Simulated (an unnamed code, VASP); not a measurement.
Two plane-wave programs on ScGaS

The input INCAR:

```
SYSTEM = ScGaS
ALGO = Normal
EDIFF = 1E-6
EDIFFG = -0.04
ENCUT = 600
GGA = PE
IBRION = 2
ISIF = 3
ISMEAR = 0
LASPH = .TRUE.
LCHARG = .FALSE.
LREAL = .FALSE.
LWAVE = .FALSE.
NELM = 60
NSW = 90
PREC = Accurate
SIGMA = 0.1
```

Contents of KPOINTS:

```
k-points
0
G
  4 4 2
  0 0 0
```

The input POSCAR:

```
ScGaS
1.0
    4.0571766000      0.0000000000      0.0000000000
    0.0000000000      4.0571766000      0.0000000000
    0.0000000000      0.0000000000      7.7576133800
Sc Ga S
2 2 2
Direct
    0.5000000000      0.0000000000      0.6499999800
    0.0000000000      0.5000000000      0.3500000200
    0.0000000000      0.0000000000      0.0000000000
    0.5000000000      0.5000000000      0.0000000000
    0.5000000000      0.0000000000      0.2220000000
    0.0000000000      0.5000000000      0.7780000000
```

Input for the unnamed code:

```yaml
crystal:
  lattice:
    - [4.0571766, 0.0, 0.0]
    - [0.0, 4.0571766, 0.0]
    - [0.0, 0.0, 7.75761338]
  atoms:
    - { symbol: Sc, position: [0.5, 0.0, 0.64999998] }
    - { symbol: Sc, position: [0.0, 0.5, 0.35000002] }
    - { symbol: Ga, position: [0.0, 0.0, 0.0] }
    - { symbol: Ga, position: [0.5, 0.5, 0.0] }
    - { symbol: S, position: [0.5, 0.0, 0.222] }
    - { symbol: S, position: [0.0, 0.5, 0.778] }
basis:
  ecutwfc: 420
kpoints:
  mp_grid: { grid: [4, 4, 2] }
hamiltonian:
  xc: pbe
scf:
  occupations: { method: gaussian, width: 0.1 }
  lower_state_search: "off"
output:
  forces: true
  stress: true
  eigenvalues: true
relax:
  adjacent_minimum: "off"
  f_tol: 0.04
  max_steps: 70
  cell: { stress_tol: 0.4 }
```

Change from the starting cell: species swapped into the PrTiGe type (P4/nmm, No. 129).

Alike in both runs: task relaxation of cell and atoms; functional PBE; k mesh 4 × 4 × 2; occupations gaussian, width 0.1 eV; no spin polarisation.

|  | VASP | unnamed code |
| --- | --- | --- |
| version | VASP 6.6.1 | unnamed code |
| potentials or method | VASP PAW PBE potentials, release 64 (Sc_sv, Ga_d, S) | scalar-relativistic, plane waves, PAW |
| plane-wave cutoff (eV) | 600 | 420 |
| valence electrons in the cell | 60 | 60 |

The unnamed code gave:

| Quantity | Value |
| --- | --- |
| gap on the k mesh at the Fermi level, each at its own relaxed structure (eV) | none |
| relaxed volume (Å³/atom) | 18.26 |
| relaxed length of the cell vector where the two differ most in proportion (Å) | 8.003 |

Question: Estimate VASP's values.

Answer: gap on the k mesh at the Fermi level, each at its own relaxed structure (eV): none; relaxed volume (Å³/atom): 18.24; relaxed length of the cell vector where the two differ most in proportion (Å): 7.986.

A gap of «none» marks a metal or a gap that the smearing closes.

The k mesh is coarse, so the values compare programs but aren't converged.

How long it took:

- unnamed code: 95 s of wall time on 1 thread of an Intel Xeon at 2.5 GHz (Skylake/Cascade Lake), started by `dft run input.yaml --threads 1 --pin off --max-ram 2560MiB --backend cpu --events-out ev --progress --plain --runs-dir out`.

Each run was timed once on a host shared with other jobs, which can slow it. The unnamed code's time covers its whole relaxation, of 11 steps. The unnamed code was a development build.
